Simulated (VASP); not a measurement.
# La (P6_3/mmc) in VASP: notebook, part 2 of 2

VASP 6.6.1. The steps go on from the part before.

### 5 Single point, PBE (25.31 Å³/atom)

This run uses another cell than the first one, of 25.31 Å³/atom.

The input, INCAR:

```
  PREC = Accurate
  ENCUT = 520
  EDIFF = 1E-6
  ISMEAR = -1
  SIGMA = 0.08
  LREAL = F
  LASPH = T
  NELM = 100
  ALGO = Normal
  ISIF = 2
  LWAVE = F
  LCHARG = T
  GGA = PE
  LELF = T
  LVHAR = T
  NBANDS = 30
```

The input, KPOINTS:

```
Automatic mesh
0
Gamma
  9 9 3
```

The input, POSCAR:

```
La
1.0
    3.3065919184      0.0000000000      0.0000000000
   -1.6532959592      2.8635926013      0.0000000000
    0.0000000000      0.0000000000     10.6926305277
La
4
Direct
    0.0000000000      0.0000000000      0.0000000000
    0.0000000000      0.0000000000      0.5000000000
    0.3333333333      0.6666666667      0.2500000000
    0.6666666667      0.3333333333      0.7500000000
```

Potentials or basis: VASP PAW PBE potentials, release 64 (La).

The run is started by

```
cat potpaw_PBE.64/La/POTCAR > POTCAR
mpirun -np 1 vasp_std > vasp.out
```

OUTCAR:

```text
PREC = Accurate
   ENCUT = 520
   EDIFF = 1E-6
   ISMEAR = -1
   LREAL = F
   LASPH = T
   NELM = 100
   ISIF = 2
   GGA = PE

 ion  position               nearest neighbor table
   1  0.000  0.000  0.000-   3 3.28   4 3.28   4 3.28   3 3.28   4 3.28   3 3.28
   2  0.000  0.000  0.500-   3 3.28   4 3.28   4 3.28   3 3.28   4 3.28   3 3.28
   3  0.333  0.667  0.250-   1 3.28   2 3.28   1 3.28   2 3.28   1 3.28   2 3.28
   4  0.667  0.333  0.750-   1 3.28   2 3.28   1 3.28   2 3.28   1 3.28   2 3.28

  LATTYP: Found a hexagonal cell.
[... 991 lines left out ...]
  --------------------------------------------------------------------------------------
  -------------------------------------------------------------------------------------
  Total       10.3998746     10.3998746     10.2451981      0.0000000      0.0000000      0.0000000
  in kB      164.5744049    164.5744049    162.1267026      0.0000000      0.0000000      0.0000000
  external PRESSURE =     163.7585041 kB  Pullay stress =       0.0000000 kB

 VOLUME and BASIS-vectors are now :
 -----------------------------------------------------------------------------
  energy-cutoff  :      520.00
  volume of cell :      101.25
      direct lattice vectors                 reciprocal lattice vectors
     3.306591918  0.000000000  0.000000000     0.302426191  0.174605843  0.000000000
    -1.653295959  2.863592601  0.000000000     0.000000000  0.349211686  0.000000000
     0.000000000  0.000000000 10.692630528     0.000000000  0.000000000  0.093522356

 POSITION                                       TOTAL-FORCE (eV/Angst)
 -----------------------------------------------------------------------------------
      0.00000      0.00000      0.00000         0.000000      0.000000     -0.000000
      0.00000      0.00000      5.34632         0.000000      0.000000     -0.000000
     -0.00000      1.90906      2.67316         0.000000      0.000000      0.000000
      1.65330      0.95453      8.01947         0.000000     -0.000000     -0.000000
 -----------------------------------------------------------------------------------
    total drift:                                0.000000     -0.000000      0.000000

  FREE ENERGIE OF THE ION-ELECTRON SYSTEM (eV)
  ---------------------------------------------------
  free  energy   TOTEN  =       -17.6878169732 eV

  energy  without entropy=      -17.5765961127  energy(sigma->0) =      -17.63220654
```

OSZICAR:

```text
N       E                     dE             d eps       ncg     rms          rms(c)
DAV:   1     0.570734510694E+03    0.57073E+03   -0.14167E+04  1472   0.216E+03
DAV:   2     0.117674169983E+03   -0.45306E+03   -0.44173E+03  2048   0.439E+02
DAV:   3    -0.700793541325E+00   -0.11837E+03   -0.11547E+03  2552   0.255E+02
DAV:   4    -0.153597116652E+02   -0.14659E+02   -0.14234E+02  2720   0.986E+01
DAV:   5    -0.176017752230E+02   -0.22421E+01   -0.21602E+01  2856   0.341E+01    0.928E+00
DAV:   6    -0.177100261021E+02   -0.10825E+00   -0.36186E+00  2800   0.158E+01    0.463E+00
DAV:   7    -0.176774092473E+02    0.32617E-01   -0.65603E-01  2736   0.713E+00    0.973E-01
DAV:   8    -0.176857492825E+02   -0.83400E-02   -0.94845E-02  2872   0.284E+00    0.163E-01
DAV:   9    -0.176874878580E+02   -0.17386E-02   -0.14898E-02  2800   0.113E+00    0.902E-02
DAV:  10    -0.176877554783E+02   -0.26762E-03   -0.25006E-03  2808   0.461E-01    0.309E-02
DAV:  11    -0.176878109255E+02   -0.55447E-04   -0.47220E-04  2800   0.153E-01    0.111E-02
DAV:  12    -0.176878165576E+02   -0.56322E-05   -0.86176E-05  2344   0.804E-02    0.729E-03
DAV:  13    -0.176878175017E+02   -0.94408E-06   -0.19285E-05  2232   0.417E-02    0.221E-03
DAV:  14    -0.176878169732E+02    0.52853E-06   -0.32709E-06  1728   0.241E-02
   1 F= -.17687817E+02 E0= -.17632207E+02  d E =-.111221E+00
```

stdout:

```text
POSCAR found type information on POSCAR La
 POSCAR found :  1 types and       4 ions
 scaLAPACK will be used
 LDA part: xc-table for (Slater+PW92), standard interpolation
 POSCAR, INCAR and KPOINTS ok, starting setup
 FFT: planning ... GRIDC
 FFT: planning ... GRID_SOFT
 FFT: planning ... GRID
 WAVECAR not read
 entering main loop
```

Wall time 58 s (1 thread of Intel Xeon 6975P-C (Granite Rapids), shared host); peak memory 0.26 GiB.

Results:

```yaml
Free_energy: -17.6878 eV
Pressure: 16.4 GPa
Band_gap_on_the_k_mesh: zero (bands 22 and 23 overlap by 1.50 eV)
```

Levels at points of the mesh, in eV from the Fermi level:
```
           k point  band 19  band 20  band 21  band 22  band 23  band 24  band 25  band 26
(0.00, 0.00, 0.00)    -1.47    -1.38     1.02     1.25     1.26     1.27     1.28     1.40
```

Caveat: the cell stands under pressure; spin-orbit coupling is left out, which moves the levels of the heavy elements.

### 6 Single point, PBE

This run uses another cell than the first one, of 34.24 Å³/atom.

The input, INCAR:

```
SYSTEM = La
  PREC = Accurate
  ENCUT = 520
  EDIFF = 1E-6
  ISMEAR = -1
  SIGMA = 0.08
  LREAL = .FALSE.
  LASPH = .TRUE.
  NELM = 80
  ALGO = Normal
  ISIF = 2
  LWAVE = .FALSE.
  LCHARG = .FALSE.
  GGA = PE
  NBANDS = 30
```

The input, KPOINTS:

```
Automatic mesh
0
G
  9 9 3
  0 0 0
```

The input, POSCAR:

```
La
1.0
    3.6663390475      0.0000000000      0.0000000000
   -1.8331695238      3.1751427540      0.0000000000
    0.0000000000      0.0000000000     11.7668285794
La
4
Direct
    0.0000000000      0.0000000000      0.0000000000
    0.0000000000      0.0000000000      0.5000000000
    0.3333333333      0.6666666667      0.2500000000
    0.6666666667      0.3333333333      0.7500000000
```

Potentials or basis: VASP PAW PBE potentials, release 64 (La).

The run is started by

```
cat potpaw_PBE.64/La/POTCAR > POTCAR
mpirun -np 1 vasp_std > vasp.out
```

OUTCAR:

```text
SYSTEM = La
   PREC = Accurate
   ENCUT = 520
   EDIFF = 1E-6
   ISMEAR = -1
   LREAL = .FALSE.
   LASPH = .TRUE.
   NELM = 80
   ISIF = 2
   GGA = PE

 ion  position               nearest neighbor table
   1  0.000  0.000  0.000-   3 3.62   4 3.62   4 3.62   3 3.62   4 3.62   3 3.62
   2  0.000  0.000  0.500-   3 3.62   4 3.62   4 3.62   3 3.62   4 3.62   3 3.62
   3  0.333  0.667  0.250-   1 3.62   2 3.62   1 3.62   2 3.62   1 3.62   2 3.62
   4  0.667  0.333  0.750-   1 3.62   2 3.62   1 3.62   2 3.62   1 3.62   2 3.62

  LATTYP: Found a hexagonal cell.
 ALAT       =     3.6663390475
 C/A-ratio  =     3.2094218311

  Lattice vectors:

 A1 = (   3.6663390475,   0.0000000000,   0.0000000000)
 A2 = (  -1.8331695238,   3.1751427540,   0.0000000000)
 A3 = (   0.0000000000,   0.0000000000,  11.7668285794)

Analysis of symmetry for initial positions (statically):
=====================================================================
 Subroutine PRICEL returns:
 Original cell was already a primitive cell.

 Routine SETGRP: Setting up the symmetry group for a
 hexagonal supercell.

 Subroutine GETGRP returns: Found 24 space group operations
[... 170 lines left out ...]
 E-fermi :   8.6967     XC(G=0):  -9.8950

 val. band max:        8.6097066076   @ k =   0.1111   0.1111   0.3333
 cond. band min:       8.7251375161   @ k =   0.2222  -0.0000   0.3333
 fundamental gap:      0.1154309085
 Fermi energy:         8.6966770698

 k-point     1 :       0.0000    0.0000    0.0000
  band No.  band energies     occupation
      1     -24.1007      2.00000
      2     -23.9621      2.00000
      3     -23.9587      2.00000
      4     -23.8135      2.00000
      5      -8.6844      2.00000
      6      -7.8533      2.00000
[... 781 lines left out ...]
     29      10.3823      0.00000
     30      10.3956      0.00000

------------------------ aborting loop because EDIFF is reached ----------------------------------------

  FORCE on cell =-STRESS in cart. coord.  units (eV):
  Direction    XX          YY          ZZ          XY          YZ          ZX
  --------------------------------------------------------------------------------------
  -------------------------------------------------------------------------------------
  Total        2.0183716      2.0183716      2.0504596     -0.0000000      0.0000000      0.0000000
  in kB       23.6078476     23.6078476     23.9831648     -0.0000000      0.0000000      0.0000000
  external PRESSURE =      23.7329533 kB  Pullay stress =       0.0000000 kB

 VOLUME and BASIS-vectors are now :
 -----------------------------------------------------------------------------
  energy-cutoff  :      520.00
  volume of cell :      136.98
      direct lattice vectors                 reciprocal lattice vectors
     3.666339048  0.000000000  0.000000000     0.272751643  0.157473235  0.000000000
    -1.833169524  3.175142754  0.000000000     0.000000000  0.314946469  0.000000000
     0.000000000  0.000000000 11.766828579     0.000000000  0.000000000  0.084984666

 POSITION                                       TOTAL-FORCE (eV/Angst)
 -----------------------------------------------------------------------------------
      0.00000      0.00000      0.00000        -0.000000      0.000000      0.000000
      0.00000      0.00000      5.88341        -0.000000      0.000000      0.000000
     -0.00000      2.11676      2.94171        -0.000000      0.000000      0.000000
      1.83317      1.05838      8.82512         0.000000     -0.000000     -0.000000
 -----------------------------------------------------------------------------------
    total drift:                                0.000000     -0.000000      0.000000

  FREE ENERGIE OF THE ION-ELECTRON SYSTEM (eV)
  ---------------------------------------------------
  free  energy   TOTEN  =       -19.5196473101 eV

  energy  without entropy=      -19.3926854231  energy(sigma->0) =      -19.45616637
```

stdout:

```text
POSCAR found type information on POSCAR La
 POSCAR found :  1 types and       4 ions
 scaLAPACK will be used
 LDA part: xc-table for (Slater+PW92), standard interpolation
 POSCAR, INCAR and KPOINTS ok, starting setup
 FFT: planning ... GRIDC
 FFT: planning ... GRID_SOFT
 FFT: planning ... GRID
 WAVECAR not read
 entering main loop
```

Run time: 62 s. Hardware: 1 thread of Intel Xeon 6975P-C (Granite Rapids), shared host; peak memory 0.29 GiB.

What came out:

```
Free energy            : -19.5196 eV
Pressure               : 2.4 GPa
Band gap on the k mesh : zero (bands 22 and 23 overlap by 1.13 eV)
```

Caveat: spin-orbit coupling is left out, which moves the levels of the heavy elements.

### 7 Summary

| cell | gap on the mesh (eV) | pressure (GPa) |
| --- | --- | --- |
| a = 3.027, b = 3.027, c = 9.758 Å, angles 90.0, 90.0, 120.0°, 4 atoms | none | 47.3 |
| a = 3.307, b = 3.307, c = 10.693 Å, angles 90.0, 90.0, 120.0°, 4 atoms | none | 16.4 |
| a = 3.666, b = 3.666, c = 11.767 Å, angles 90.0, 90.0, 120.0°, 4 atoms | none | 2.4 |

Alike in all rows: task single point; level PBE; potentials or basis VASP PAW PBE potentials, release 64 (La); no spin polarisation; k mesh 9 × 9 × 3; cutoff (eV) 520; smearing fermi-dirac 0.08 eV.

Caveats: spin-orbit coupling is left out, which moves the levels of the heavy elements; the cell stands under pressure (at least some runs).

Total energies depend on the potentials used, so only differences within one code and one set of settings carry meaning.

The gap in the log of VASP goes by the Fermi energy; the results here count the filled bands.